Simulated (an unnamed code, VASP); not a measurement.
# Two plane-wave programs on BAs

The input POSCAR:

```
BAs
1.0
    3.3657095623      0.0000000000      0.0000000000
   -1.6828547811      2.9147899827      0.0000000000
    0.0000000000      0.0000000000     24.6000000000
B As
1 1
Direct
    0.3333333333      0.6666666667      0.3333307616
    0.6666666667      0.3333333333      0.3333359051
```

INCAR.step1

```
  PREC = Accurate
  ENCUT = 460
  ISMEAR = 0
  SIGMA = 0.01
  LREAL = False
  LASPH = True
  NELM = 120
  LDIPOL = True
  IDIPOL = 3
  DIPOL = 0.5 0.5 0.333
  NBANDS = 11
  GGA = PE
  ALGO = Normal
  EDIFF = 1E-5
  LWAVE = True
  LCHARG = False
  GGA_COMPAT = False
  NELMDL = -8
```

File INCAR.step2:

```
  PREC = Accurate
  ENCUT = 460
  EDIFF = 1E-6
  ISMEAR = 0
  SIGMA = 0.01
  LREAL = False
  LASPH = True
  NELM = 120
  ALGO = Normal
  ISIF = 2
  LWAVE = False
  LCHARG = False
  LDIPOL = True
  IDIPOL = 3
  DIPOL = 0.5 0.5 0.333
  METAGGA = R2SCAN
  LMIXTAU = True
  NBANDS = 11
  ISTART = 1
  GGA_COMPAT = False
```

File KPOINTS:

```
Automatic mesh
0
Gamma
  6 6 1
```

Input for the unnamed code:

```yaml
crystal:
  lattice:
    - [3.3657095623, 0.0, 0.0]
    - [-1.6828547811, 2.9147899827, 0.0]
    - [0.0, 0.0, 24.6]
  atoms:
    - { symbol: B, position: [0.3333333333, 0.6666666667, 0.3333307616] }
    - { symbol: As, position: [0.6666666667, 0.3333333333, 0.3333359051] }
  periodic: [true, true, false]
kpoints:
  mp_grid: { grid: [6, 6, 1] }
hamiltonian:
  xc: r2scan
scf:
  occupations: { method: fixed }
  n_extra_bands: 4
  convergence: { dr2_threshold: 1.0e-12 }
  max_iter: 51
output:
  forces: true
  stress: true
  eigenvalues: true
```

Alike in both runs: task single point; functional r2SCAN; k mesh 6 × 6 × 1; no spin polarisation.

|  | VASP | unnamed code |
| --- | --- | --- |
| version | VASP 6.6.1 | unnamed code |
| potentials or method | VASP PAW PBE potentials, release 64 (B, As) | plane waves |
| plane-wave cutoff (eV) | 460 | 500 |
| occupations | gaussian, width 0.01 eV | fixed |
| valence electrons in the cell | 8 | 18 |

|  | VASP | unnamed code | unnamed code less VASP |
| --- | --- | --- | --- |
| gap on the k mesh at the Fermi level (eV) | 0.97 | 0.97 | -0.003 |

VASP's potentials were made for PBE, not for r2SCAN. VASP's potentials hold 8 valence electrons a cell and the unnamed code's 18, so a difference there can come from the potentials and not from the codes. The unnamed code's warnings: structure snapped to symmetry.

Cost of the runs:

|  | unnamed code | VASP |
| --- | --- | --- |
| wall time | 3.2 s | not given |
| run on | 4 threads | 1 core |
| processor | Arm Neoverse V1 | Intel Xeon Platinum 8375C (Ice Lake) |
| launch command | `dft run input.yaml --threads 4 --pin off --max-ram 4608MiB --backend cpu --events-out ev --progress --plain --runs-dir out` | `mpirun -np 1 vasp_std > vasp.out` |

Each run was timed once on a shared host, so it is rough. A time includes anything else that the run computed. The unnamed code was a development build. These times show the scale of the cost.
